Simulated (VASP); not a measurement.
# Ge (Imma) in VASP: a series of runs

Ge is run at these levels: LDA; tasks: single point.

All numbers are computed with VASP 6.6.1; they aren't measurements. Logs are shortened: lines on timing, memory, paths and dates and some standing lists are left out, and cuts for length are marked.

### 1 The cell of the first run

The structure is orthorhombic, space group Imma (No. 74). Conventional cell: a = 3.863 Å, b = 4.120 Å, c = 5.827 Å, α = 90.00°, β = 90.00°, γ = 90.00°. Ge (site symmetry mm2) has 4 Ge at 2.42 to 2.52 Å within 3.2 Å.

### 2 Single point, LDA

INCAR

```
PREC = Accurate ; ENCUT = 500
EDIFF = 1E-6 ; ISMEAR = 0
SIGMA = 0.1 ; LREAL = F
LASPH = T ; NELM = 120
ALGO = Normal ; ISIF = 2
LWAVE = F ; LCHARG = T
GGA = CA ; LELF = T
LVHAR = T ; NBANDS = 36
GGA_COMPAT = F
```

KPOINTS

```
Automatic mesh
0
Gamma
  4 4 6
```

POSCAR

```
Ge
1.0
    4.1202055247      0.0000000000      0.0000000000
    0.0000000000      5.8268505576      0.0000000000
    0.0000000000      0.0000000000      3.8625888086
Ge
4
Direct
    0.0000000000      0.0000000000      0.0000000000
    0.5000000000      0.2500000000      0.0000000000
    0.5000000000      0.5000000000      0.5000042000
    0.0000000000      0.7500000000      0.5000042000
```

Potentials or basis: VASP PAW LDA potentials, release 64 (Ge_d).

Run with:

```bash
> cat potpaw_LDA.64/Ge_d/POTCAR > POTCAR
> mpirun -np 1 vasp_std > vasp.out
```

OUTCAR:

```text
PREC = Accurate
   ENCUT = 500
   EDIFF = 1E-6
   ISMEAR = 0
   LREAL = F
   LASPH = T
   NELM = 120
   ISIF = 2
   GGA = CA

 ion  position               nearest neighbor table
   1  0.000  0.000  0.000-   4 2.42   4 2.42   2 2.52   2 2.52
   2  0.500  0.250  0.000-   3 2.42   3 2.42   1 2.52   1 2.52
   3  0.500  0.500  0.500-   2 2.42   2 2.42   4 2.52   4 2.52
   4  0.000  0.750  0.500-   1 2.42   1 2.42   3 2.52   3 2.52

  LATTYP: Found a simple orthorhombic cell.
 ALAT       =     3.8625888086
 B/A-ratio  =     1.0666953509
 C/A-ratio  =     1.5085350386

  Lattice vectors:

 A1 = (   0.0000000000,   0.0000000000,   3.8625888086)
 A2 = (   4.1202055247,   0.0000000000,   0.0000000000)
 A3 = (   0.0000000000,   5.8268505576,   0.0000000000)

Analysis of symmetry for initial positions (statically):
=====================================================================
 Subroutine PRICEL returns following result:

  LATTYP: Found a body centered orthorhombic cell.
 ALAT       =     3.8625888086
 B/A-ratio  =     1.0666953510
 C/A-ratio  =     1.5085350386

  Lattice vectors:

 A1 = (  -2.0601027624,  -2.9134252788,  -1.9313106272)
 A2 = (   2.0601027624,  -2.9134252788,   1.9313106272)
 A3 = (  -2.0601027624,   2.9134252788,   1.9312781814)

   2 primitive cells build up your supercell.

 Routine SETGRP: Setting up the symmetry group for a
 simple orthorhombic supercell.

 Subroutine GETGRP returns: Found  8 space group operations
 (whereof  4 operations were pure point group operations)
 out of a pool of  8 trial point group operations.

The static configuration has the point symmetry C_2v.
 The point group associated with its full space group is D_2h.

Analysis of symmetry for dynamics (positions and initial velocities):
=====================================================================
 Subroutine PRICEL returns following result:

  LATTYP: Found a body centered orthorhombic cell.
 ALAT       =     3.8625888086
 B/A-ratio  =     1.0666953510
 C/A-ratio  =     1.5085350386

  Lattice vectors:

 A1 = (  -2.0601027624,  -2.9134252788,  -1.9313106272)
 A2 = (   2.0601027624,  -2.9134252788,   1.9313106272)
 A3 = (  -2.0601027624,   2.9134252788,   1.9312781814)

[... 99 lines left out ...]
   NGXF,Y,Z  is equivalent  to a cutoff of  24.21, 23.97, 24.10 a.u.
 SYSTEM =  unknown system
   PREC   = accura    normal or accurate (medium, high low for compatibility)
   ISTART =      0    job   : 0-new  1-cont  2-samecut
   ICHARG =      2    charge: 1-file 2-atom 10-const
   ISPIN  =      1    spin polarized calculation?
   LNONCOLLINEAR =      F non collinear calculations
   LSORBIT =      F    spin-orbit coupling
   LASPH  =      T    aspherical Exc in radial PAW
   ENCUT  =  500.0 eV  36.75 Ry    6.06 a.u.   7.51 10.62  7.04*2*pi/ulx,y,z
   NELM   =    120;   NELMIN=  2; NELMDL= -5     # of ELM steps
   EDIFF  = 0.1E-05   stopping-criterion for ELM
   LREAL  =      F    real-space projection
   EDIFFG = 0.1E-04   stopping-criterion for IOM
   NSW    =      0    number of steps for IOM
   IBRION =     -1    ionic relax: 0-MD 1-quasi-New 2-CG
   NFREE  =      0    steps in history (QN), initial steepest desc. (CG)
   ISIF   =      2    stress and relaxation
   ISYM   =      2    0-nonsym 1-usesym 2-fastsym
   POTIM  = 0.5000    time-step for ionic-motion
   TEBEG  =    0.0;   TEEND  =   0.0 temperature during run
   PSTRESS=    0.0 pullay stress
   NELECT =      56.0000    total number of electrons
   NUPDOWN=      -1.0000    fix difference up-down
   EMIN   =  10.00;   EMAX   =-10.00  energy-range for DOS
   EFERMI =   0.00;   METHOD = LEGACY
   ISMEAR =     0;   SIGMA  =   0.10  broadening in eV -4-tet -1-fermi 0-gaus
   EFERMI_NEDOS =   21; number of points for ismear=-14 and -15
   IALGO  =     38    algorithm
   IMIX   =      4    mixing-type and parameters
     AMIX     =   0.40;   BMIX     =  1.00
     AMIX_MAG =   1.60;   BMIX_MAG =  1.00
  volume/ion in A,a.u.               =      23.18       156.45
  Fermi-wavevector in a.u.,A,eV,Ry     =   1.383759  2.614925 26.052282  1.914789
  Thomas-Fermi vector in A             =   2.508327
   LORBIT       =      0    0 simple, 1 ext, 2 COOP (PROOUT), +10 PAW based schemes
   GGA     = CA    functional components
   LHFCALC =     F    Hartree Fock is set to
   AEXX    =    0.0000 exact exchange contribution
   IVDW    =     0    specifies the selected vdW correction
   LEPSILON=     F    determine dielectric tensor
   LRPA    =     F    only Hartree local field effects (RPA)
 non-spin polarized calculation
 Gauss-broadening in eV      SIGMA  =   0.10
  energy-cutoff  :      500.00
  volume of cell :       92.73
 maximum number of plane-waves:      2372
   NGX = 15   NGY = 21   NGZ = 15

 number of electron      56.0000134 magnetization

 Free energy of the ion-electron system (eV)
  ---------------------------------------------------
  ext. energy  EPLUGINS =         0.00000000
  ---------------------------------------------------
  free energy    TOTEN  =       -20.55153042 eV

  energy without entropy =      -20.54948525  energy(sigma->0) =      -20.55050783

 E-fermi :   4.4162     XC(G=0): -10.1753

 val. band max:        4.3978989246   @ k =   0.0000   0.0000   0.1667
 cond. band min:       4.5264725669   @ k =   0.0000   0.0000   0.0000
 fundamental gap:      0.1285736423
 Fermi energy:         4.4162123396

 k-point     1 :       0.0000    0.0000    0.0000
  band No.  band energies     occupation
      1     -20.4730      2.00000
      2     -20.4468      2.00000
      3     -20.4255      2.00000
      4     -20.4020      2.00000
      5     -20.3806      2.00000
      6     -20.3793      2.00000
[... 925 lines left out ...]
     35      12.4017      0.00000
     36      12.4018      0.00000

 [... further k-points ...]
[... 5 lines left out ...]
  --------------------------------------------------------------------------------------
  -------------------------------------------------------------------------------------
  Total       -3.0732945     -2.5085992      1.9583399      0.0000000      0.0000000      0.0000000
  in kB      -53.0986548    -43.3421666     33.8350969      0.0000000      0.0000000      0.0000000
  external PRESSURE =     -20.8685748 kB  Pullay stress =       0.0000000 kB

 VOLUME and BASIS-vectors are now :
 -----------------------------------------------------------------------------
  energy-cutoff  :      500.00
  volume of cell :       92.73
      direct lattice vectors                 reciprocal lattice vectors
     4.120205525  0.000000000  0.000000000     0.242706339  0.000000000  0.000000000
     0.000000000  5.826850558  0.000000000     0.000000000  0.171619298  0.000000000
     0.000000000  0.000000000  3.862588809     0.000000000  0.000000000  0.258893724

 POSITION                                       TOTAL-FORCE (eV/Angst)
 -----------------------------------------------------------------------------------
      0.00000      0.00000      0.00000         0.000000      0.493714      0.000000
      2.06010      1.45671      0.00000        -0.000000     -0.493714     -0.000000
      2.06010      2.91343      1.93131         0.000000      0.493714      0.000000
      0.00000      4.37014      1.93131        -0.000000     -0.493714     -0.000000
 -----------------------------------------------------------------------------------
    total drift:                                0.000000      0.012009     -0.017060

  FREE ENERGIE OF THE ION-ELECTRON SYSTEM (eV)
  ---------------------------------------------------
  free  energy   TOTEN  =       -20.5515304162 eV

  energy  without entropy=      -20.5494852472  energy(sigma->0) =      -20.55050783
```

Wall time 1.9 min (1 thread of Oxide Virtual Turin-like, shared host); peak memory 0.17 GiB.

What came out:

- Free energy: -20.5515 eV
- Pressure: -2.1 GPa
- Largest force: 0.494 eV/Å
- Band gap on the k mesh: zero (bands 28 and 29 overlap by 0.28 eV)

Forces on the atoms (eV/Å):
```
Ge   0.000  0.494  0.000
Ge   0.000 -0.494  0.000
Ge   0.000  0.494  0.000
Ge   0.000 -0.494  0.000
```

Levels at points of the mesh, in eV from the Fermi level:
| k point | band 25 | band 26 | band 27 | band 28 | band 29 | band 30 | band 31 | band 32 |
| --- | --- | --- | --- | --- | --- | --- | --- | --- |
| (0.00, 0.00, 0.00) | -2.42 | -0.39 | -0.12 | 0.11 | 0.25 | 0.58 | 1.35 | 2.08 |
| (0.50, 0.00, 0.00) | -3.85 | -3.85 | -1.06 | -1.06 | 2.44 | 2.44 | 4.97 | 4.97 |
| (0.00, 0.50, 0.00) | -2.05 | -2.05 | -1.49 | -1.49 | 1.21 | 1.21 | 2.72 | 2.72 |
| (0.50, 0.50, 0.00) | -1.28 | -1.28 | -0.98 | -0.98 | 0.25 | 0.25 | 3.64 | 3.64 |
| (0.00, 0.00, 0.50) | -3.76 | -3.76 | -1.35 | -1.35 | 1.74 | 1.74 | 4.46 | 4.47 |
| (0.50, 0.00, 0.50) | -2.98 | -2.98 | -2.98 | -2.98 | 0.69 | 0.69 | 0.69 | 0.69 |
| (0.00, 0.50, 0.50) | -1.59 | -1.59 | -1.26 | -1.26 | -0.17 | -0.17 | 3.53 | 3.53 |
| (0.50, 0.50, 0.50) | -3.72 | -3.72 | -3.72 | -3.72 | 3.94 | 3.94 | 3.94 | 3.94 |

Caveat: the k points lie up to 0.38 Å⁻¹ apart; semilocal functionals underestimate gaps, and a narrow one can read as zero.

### 3 Single point, LDA

INCAR

```
  ALGO = Normal
  EDIFF = 1E-6
  ENCUT = 500
  GGA = CA
  GGA_COMPAT = F
  ISIF = 2
  ISMEAR = 0
  LASPH = T
  LCHARG = F
  LREAL = F
  LWAVE = F
  NBANDS = 36
  NELM = 120
  PREC = Accurate
  SIGMA = 0.1
```

KPOINTS

```
k-points
0
Gamma
  10 8 12
```

POSCAR is that of step 2.

Potentials or basis: VASP PAW LDA potentials, release 64 (Ge_d).

Run with:

```bash
> cat potpaw_LDA.64/Ge_d/POTCAR > POTCAR
> mpirun -np 1 vasp_std > vasp.out
```

OUTCAR:

```text
EDIFF = 1E-6
   ENCUT = 500
   GGA = CA
   ISIF = 2
   ISMEAR = 0
   LASPH = T
   LREAL = F
   NELM = 120
   PREC = Accurate

 ion  position               nearest neighbor table
   1  0.000  0.000  0.000-   4 2.42   4 2.42   2 2.52   2 2.52
   2  0.500  0.250  0.000-   3 2.42   3 2.42   1 2.52   1 2.52
   3  0.500  0.500  0.500-   2 2.42   2 2.42   4 2.52   4 2.52
   4  0.000  0.750  0.500-   1 2.42   1 2.42   3 2.52   3 2.52

  LATTYP: Found a simple orthorhombic cell.
 ALAT       =     3.8625888086
 B/A-ratio  =     1.0666953509
 C/A-ratio  =     1.5085350386

  Lattice vectors:

 A1 = (   0.0000000000,   0.0000000000,   3.8625888086)
 A2 = (   4.1202055247,   0.0000000000,   0.0000000000)
 A3 = (   0.0000000000,   5.8268505576,   0.0000000000)

Analysis of symmetry for initial positions (statically):
=====================================================================
 Subroutine PRICEL returns following result:
[... 186 lines left out ...]

 number of electron      56.0000134 magnetization

 Free energy of the ion-electron system (eV)
  ---------------------------------------------------
  ext. energy  EPLUGINS =         0.00000000
  ---------------------------------------------------
  free energy    TOTEN  =       -20.64549081 eV

  energy without entropy =      -20.64464659  energy(sigma->0) =      -20.64506870

 E-fermi :   4.4716     XC(G=0): -10.1779

 val. band max:        4.4463257064   @ k =   0.2000   0.0000   0.0000
 cond. band min:       4.4877300776   @ k =   0.0000   0.0000   0.0833
 fundamental gap:      0.0414043712
 Fermi energy:         4.4715875088

 k-point     1 :       0.0000    0.0000    0.0000
  band No.  band energies     occupation
      1     -20.4805      2.00000
      2     -20.4543      2.00000
      3     -20.4352      2.00000
      4     -20.4154      2.00000
      5     -20.3890      2.00000
      6     -20.3871      2.00000
[... 925 lines left out ...]
     35      11.7896      0.00000
     36      11.7896      0.00000

 [... further k-points ...]
[... 5 lines left out ...]
  --------------------------------------------------------------------------------------
  -------------------------------------------------------------------------------------
  Total       -3.7037580     -2.3394189      1.9562246      0.0000000      0.0000000      0.0000000
  in kB      -63.9914490    -40.4191644     33.7985496      0.0000000      0.0000000      0.0000000
  external PRESSURE =     -23.5373546 kB  Pullay stress =       0.0000000 kB

 VOLUME and BASIS-vectors are now :
 -----------------------------------------------------------------------------
  energy-cutoff  :      500.00
  volume of cell :       92.73
      direct lattice vectors                 reciprocal lattice vectors
     4.120205525  0.000000000  0.000000000     0.242706339  0.000000000  0.000000000
     0.000000000  5.826850558  0.000000000     0.000000000  0.171619298  0.000000000
     0.000000000  0.000000000  3.862588809     0.000000000  0.000000000  0.258893724

 POSITION                                       TOTAL-FORCE (eV/Angst)
 -----------------------------------------------------------------------------------
      0.00000      0.00000      0.00000        -0.000000      0.471789      0.000000
      2.06010      1.45671      0.00000         0.000000     -0.471789     -0.000000
      2.06010      2.91343      1.93131        -0.000000      0.471789     -0.000000
      0.00000      4.37014      1.93131        -0.000000     -0.471789     -0.000000
 -----------------------------------------------------------------------------------
    total drift:                                0.000000      0.011984     -0.017057

  FREE ENERGIE OF THE ION-ELECTRON SYSTEM (eV)
  ---------------------------------------------------
  free  energy   TOTEN  =       -20.6454908058 eV

  energy  without entropy=      -20.6446465857  energy(sigma->0) =      -20.64506870
```

OSZICAR:

```text
N       E                     dE             d eps       ncg     rms          rms(c)
DAV:   1     0.496023116226E+03    0.49602E+03   -0.27690E+04 17196   0.410E+03
DAV:   2     0.655728793240E+02   -0.43045E+03   -0.41936E+03 15128   0.807E+02
DAV:   3    -0.163571462047E+02   -0.81930E+02   -0.80749E+02 16396   0.204E+02
DAV:   4    -0.208867656029E+02   -0.45296E+01   -0.45144E+01 17620   0.557E+01
DAV:   5    -0.209766045210E+02   -0.89839E-01   -0.89814E-01 16696   0.875E+00    0.451E+00
DAV:   6    -0.207547397231E+02    0.22186E+00   -0.10415E-01 16504   0.225E+00    0.258E+00
DAV:   7    -0.206438553709E+02    0.11088E+00   -0.17821E-01 16088   0.242E+00    0.198E-01
DAV:   8    -0.206453665429E+02   -0.15112E-02   -0.17010E-02 16852   0.120E+00    0.951E-02
DAV:   9    -0.206454874520E+02   -0.12091E-03   -0.57728E-04 17140   0.154E-01    0.481E-02
DAV:  10    -0.206454913435E+02   -0.38916E-05   -0.31770E-05 18184   0.493E-02    0.142E-02
DAV:  11    -0.206454908058E+02    0.53768E-06   -0.79695E-06 13724   0.217E-02
   1 F= -.20645491E+02 E0= -.20645069E+02  d E =-.844220E-03
```

Wall time 9.6 min (1 thread of Oxide Virtual Turin-like, shared host); peak memory 0.46 GiB.

Results:

- Free energy: -20.6455 eV
- Pressure: -2.4 GPa
- Largest force: 0.472 eV/Å
- Band gap on the k mesh: zero (bands 28 and 29 overlap by 0.36 eV)

Forces on the atoms (eV/Å):
```
Ge   0.000  0.472  0.000
Ge   0.000 -0.472  0.000
Ge   0.000  0.472  0.000
Ge   0.000 -0.472  0.000
```

Stress tensor (GPa, compression positive):
```
-6.40  0.00  0.00
 0.00 -4.04  0.00
 0.00  0.00  3.38
```

Levels at points of the mesh, in eV from the Fermi level:
```tsv
k point	band 24	band 25	band 26	band 27	band 28	band 29	band 30	band 31	band 32	band 33
(0.00, 0.00, 0.00)	-3.13	-2.48	-0.45	-0.18	0.05	0.19	0.52	1.29	2.02	2.78
(0.50, 0.00, 0.00)	-6.41	-3.91	-3.91	-1.12	-1.12	2.39	2.39	4.91	4.91	5.06
(0.00, 0.50, 0.00)	-4.90	-2.11	-2.11	-1.55	-1.55	1.16	1.16	2.66	2.66	5.54
(0.50, 0.50, 0.00)	-7.41	-1.34	-1.34	-1.04	-1.04	0.19	0.19	3.59	3.59	4.21
(0.00, 0.00, 0.50)	-6.72	-3.81	-3.81	-1.41	-1.41	1.68	1.68	4.40	4.40	4.66
(0.50, 0.00, 0.50)	-8.76	-3.03	-3.03	-3.03	-3.03	0.64	0.64	0.64	0.64	9.00
(0.00, 0.50, 0.50)	-7.61	-1.65	-1.65	-1.32	-1.32	-0.22	-0.22	3.48	3.48	3.77
(0.50, 0.50, 0.50)	-8.69	-3.77	-3.77	-3.77	-3.77	3.87	3.87	3.87	3.87	4.44
```

Caveat: the stress differs along the axes, from -6 to 3 GPa; semilocal functionals underestimate gaps, and a narrow one can read as zero.

### 4 Single point, LDA

This run uses another cell than the first one, of 23.50 Å³/atom.

INCAR

```
PREC = Accurate ; ENCUT = 500
EDIFF = 1E-6 ; ISMEAR = 0
SIGMA = 0.1 ; LREAL = F
LASPH = T ; NELM = 120
ALGO = Normal ; ISIF = 2
LWAVE = F ; LCHARG = F
NBANDS = 36 ; GGA_COMPAT = F
```

KPOINTS

```
Automatic mesh
0
Gamma
  10 8 12
```

POSCAR

```
Ge
1.0
    4.1202055247      0.0000000000      0.0000000000
    0.0000000000      5.8268505576      0.0000000000
    0.0000000000      0.0000000000      3.9147186386
Ge
4
Direct
    0.0000000000      0.0031837660      0.0000000000
    0.5000000000      0.2468162340      0.0000000000
    0.5000000000      0.5031837660      0.5000000000
    0.0000000000      0.7468162340      0.5000000000
```

Run with:

```bash
> cat potpaw_LDA.64/Ge_d/POTCAR > POTCAR
> mpirun -np 1 vasp_std > vasp.out
```

It took 8.6 min on 1 thread of Oxide Virtual Turin-like, shared host; peak memory 0.47 GiB.

It converged, with:

```yaml
Free_energy: -20.6766 eV
Pressure: -3.4 GPa
Band_gap_on_the_k_mesh: zero (bands 28 and 29 overlap by 0.53 eV)
```

Stress tensor (GPa, compression positive):
```
-5.54  0.00  0.00
 0.00 -4.69  0.00
 0.00  0.00  0.06
```

Levels at points of the mesh, in eV from the Fermi level:
| k point | band 26 | band 27 | band 28 | band 29 | band 30 | band 31 |
| --- | --- | --- | --- | --- | --- | --- |
| (0.00, 0.00, 0.00) | -0.55 | -0.15 | -0.13 | 0.30 | 0.46 | 1.26 |
| (0.50, 0.00, 0.00) | -3.83 | -1.09 | -1.09 | 2.30 | 2.30 | 4.81 |
| (0.00, 0.50, 0.00) | -2.12 | -1.55 | -1.55 | 1.08 | 1.08 | 2.62 |
| (0.50, 0.50, 0.00) | -1.41 | -1.00 | -1.00 | 0.17 | 0.17 | 3.72 |
| (0.00, 0.00, 0.50) | -3.76 | -1.50 | -1.50 | 1.59 | 1.59 | 4.54 |
| (0.50, 0.00, 0.50) | -2.99 | -2.99 | -2.99 | 0.65 | 0.65 | 0.65 |
| (0.00, 0.50, 0.50) | -1.50 | -1.42 | -1.42 | -0.28 | -0.28 | 3.58 |
| (0.50, 0.50, 0.50) | -3.73 | -3.73 | -3.73 | 3.88 | 3.88 | 3.88 |

Caveat: the stress differs along the axes, from -6 to 0 GPa; semilocal functionals underestimate gaps, and a narrow one can read as zero.

### 5 The runs side by side

| cell | k mesh | gap on the mesh (eV) | pressure (GPa) | largest force (eV/Å) |
| --- | --- | --- | --- | --- |
| a = 4.120, b = 5.827, c = 3.863 Å, 4 atoms, atomic positions A | 4 × 4 × 6 | none | -2.1 | 0.49 |
| a = 4.120, b = 5.827, c = 3.863 Å, 4 atoms, atomic positions A | 10 × 8 × 12 | none | -2.4 | 0.47 |
| a = 4.120, b = 5.827, c = 3.915 Å, 4 atoms, atomic positions B | 10 × 8 × 12 | none | -3.4 | - |

Alike in all rows: task single point; level LDA; potentials or basis VASP PAW LDA potentials, release 64 (Ge_d); no spin polarisation; cutoff (eV) 500; smearing gaussian 0.1 eV.

Caveats: some runs use coarse meshes; semilocal functionals underestimate gaps, and a narrow one can read as zero; the stress differs along the axes, from -6 to 3 GPa (at least some runs); the stress differs along the axes, from -6 to 0 GPa (at least some runs).

Absolute energies hang on the potentials; compare differences alone.

The gap in the log of VASP goes by the Fermi energy; the results here count the filled bands.